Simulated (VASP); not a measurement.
A run of VASP 6.6.1 is set up as follows.

POSCAR

```
Au
1.0
    0.0000000000      2.0515989920      2.0515989920
    2.0515989920      0.0000000000      2.0515989920
    2.0515989920      2.0515989920      0.0000000000
Au
1
Direct
    0.0000000000      0.0000000000      0.0000000000
```

File INCAR.step1:

```
SYSTEM = Au
ALGO = Normal ; EDIFF = 1E-5
ENCUT = 550 ; GGA = PE
GGA_COMPAT = .False. ; ISMEAR = -1
LASPH = .True. ; LCHARG = .False.
LREAL = .False. ; LWAVE = .True.
NBANDS = 12 ; NELM = 120
PREC = Accurate ; SIGMA = 0.1
```

INCAR.step2

```
SYSTEM = Au
ALGO = Normal ; EDIFF = 1E-6
ENCUT = 550 ; GGA_COMPAT = .False.
ISIF = 2 ; ISMEAR = -1
ISTART = 1 ; LASPH = .True.
LCHARG = .False. ; LMIXTAU = .True.
LREAL = .False. ; LWAVE = .False.
METAGGA = R2SCAN ; NBANDS = 12
NELM = 120 ; PREC = Accurate
SIGMA = 0.1
```

KPOINTS

```
k-points
0
Gamma
  17 17 17
  0 0 0
```

Potentials or basis: VASP PAW PBE potentials, release 64 (Au).

Command:

```console
$ cat potpaw_PBE.64/Au/POTCAR > POTCAR
$ cp INCAR.step1 INCAR
$ mpirun -np 1 vasp_std > vasp.out
$ cp INCAR.step2 INCAR
$ mpirun -np 1 vasp_std > vasp.out
```

Predict the pressure.

2.8 GPa.

Predict the band gap on the k mesh.

zero (an odd number of electrons rules out a gap without spin polarisation).

Caveat: the PAW data sets were made with another functional, which shifts forces and pressure a little; spin-orbit coupling is left out, which moves the levels of the heavy elements.

The r2SCAN single point behind this needed 99 s (wall time) on one MPI rank of Intel Xeon (Emerald Rapids). The host was shared with other jobs.
